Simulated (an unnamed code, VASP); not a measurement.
## BN: VASP beside the unnamed code

```xyz
4
Lattice="2.5797 0.0000 0.0000 -1.2898 2.1550 0.0000 0.0000 0.0000 6.2569" Properties=species:S:1:pos:R:3 pbc="T T T"
B     0.0000    1.4641    1.5642
B     1.2898    0.6909    4.6927
N     0.0000    1.3995    4.6927
N     1.2898    0.7555    1.5642
```

Change from the starting cell: normal strain along x +0.0367, normal strain along z -0.0367.

Alike in both runs: functional LDA; k mesh 12 × 12 × 4; occupations gaussian, width 0.05 eV; no spin polarisation.

The unnamed code relaxed the structure, and its values are those at the end. VASP's run is a single point on that final structure, the one shown.

|  | VASP | unnamed code |
| --- | --- | --- |
| version | VASP 6.6.1 | unnamed code |
| potentials or method | VASP PAW LDA potentials, release 64 (B, N), cutoff 520 eV | scalar-relativistic, plane waves, PAW |
| valence electrons in the cell | 16 | 16 |

|  | VASP | unnamed code | unnamed code less VASP |
| --- | --- | --- | --- |
| gap on the k mesh at the Fermi level (eV) | 3.79 | 3.81 | +0.011 |
| least direct gap on the mesh (eV) | 4.05 | 4.07 | +0.011 |
| pressure (GPa) | -12.0 | -12.5 | -0.59 |

LDA's correlation is that of Perdew and Zunger in VASP and of Perdew and Wang (1992) in the unnamed code. The unnamed code's warnings: stress scf threshold loose.

Time and hardware:

|  | VASP | unnamed code |
| --- | --- | --- |
| wall time | not given | 8 s |
| run on | 1 core | 1 thread |
| processor | Intel Xeon Platinum 8559C (Emerald Rapids) | Intel Xeon 6975P-C (Granite Rapids) |
| launch command | `mpirun -np 1 vasp_std > vasp.out` | `dft run input.yaml --threads 1 --pin off --max-ram 2048MiB --backend cpu --events-out ev --progress --plain --runs-dir out` |

Each time is that of a single run on a host shared with other jobs, which can slow it. The unnamed code's time covers its whole relaxation, of 4 steps. The unnamed code was a development build. These times show the scale of the cost.
